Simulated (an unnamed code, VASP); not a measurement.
**Two plane-wave programs on Mg**

```
CELL_PARAMETERS angstrom
3.15049 0.00000 0.00000
-1.57525 2.72841 0.00000
0.00000 0.00000 5.04792
ATOMIC_POSITIONS crystal
Mg 0.33333 0.66667 0.25000
Mg 0.66667 0.33333 0.75000
```

Alike in both runs: functional PBE; dispersion D3(BJ); k mesh 15 × 15 × 8; occupations gaussian, width 0.1 eV; no spin polarisation.

The unnamed code relaxed the structure, and its values are those at the end. VASP's run is a single point on that final structure, the one shown.

```csv
,VASP,unnamed code
version,VASP 6.6.1,unnamed code
potentials or method,"VASP PAW PBE potentials, release 64 (Mg)","scalar-relativistic, plane waves, PAW"
plane-wave cutoff (eV),600,420
valence electrons in the cell,4,20
```

|  | VASP | unnamed code | unnamed code less VASP |
| --- | --- | --- | --- |
| gap on the k mesh at the Fermi level (eV) | none | none | - |
| pressure (GPa) | -0.1 | 0.0 | +0.12 |

A gap of «none» marks a metal or a gap that the smearing closes. VASP's potentials hold 4 valence electrons a cell and the unnamed code's 20, so a difference there can come from the potentials and not from the codes.

How long it took:

- unnamed code: 6.8 s of wall time on 2 threads of an AMD EPYC 7R13 (Zen 3), started by `dft run input.yaml --threads 2 --pin off --max-ram 32768MiB --backend cpu --events-out ev --progress --plain --runs-dir out`.

Each run was timed once on a shared host, so it is rough. The unnamed code's time covers its whole relaxation, of 5 steps. The unnamed code was a development build.
